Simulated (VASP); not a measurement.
Input of a VASP 6.6.1 run:

INCAR

```
ALGO = Normal
EDIFF = 1E-6
ENCUT = 520
GGA = PE
ISIF = 2
ISMEAR = 0
ISPIN = 2
LASPH = T
LCHARG = F
LMAXMIX = 4
LORBIT = 11
LREAL = F
LWAVE = F
MAGMOM = 0.13 0
NBANDS = 18
NELM = 150
PREC = Accurate
SIGMA = 0.05
```

Contents of KPOINTS:

```
k-points
0
Gamma
  12 12 12
```

POSCAR

```
ReS
1.0
    0.0000000000      2.6175560060      2.6175560060
    2.6175560060      0.0000000000      2.6175560060
    2.6175560060      2.6175560060      0.0000000000
Re S
1 1
Direct
    0.0000000000      0.0000000000      0.0000000000
    0.2500000000      0.2500000000      0.2500000000
```

Potentials or basis: VASP PAW PBE potentials, release 64 (Re, S).

Launch:

```bash
$ cat potpaw_PBE.64/Re/POTCAR potpaw_PBE.64/S/POTCAR > POTCAR
$ mpirun -np 1 vasp_std > vasp.out
```

Problem. What does it give for the pressure?

Solution. 1.5 GPa.

Problem. What does it give for the net moment?

Solution. 0.00 μB per cell.

Timing: the PBE single point behind this (2 atoms in its input) took 83 s of wall time on one MPI rank of AMD EPYC 9R45 (Zen 5). The host was shared with other jobs.
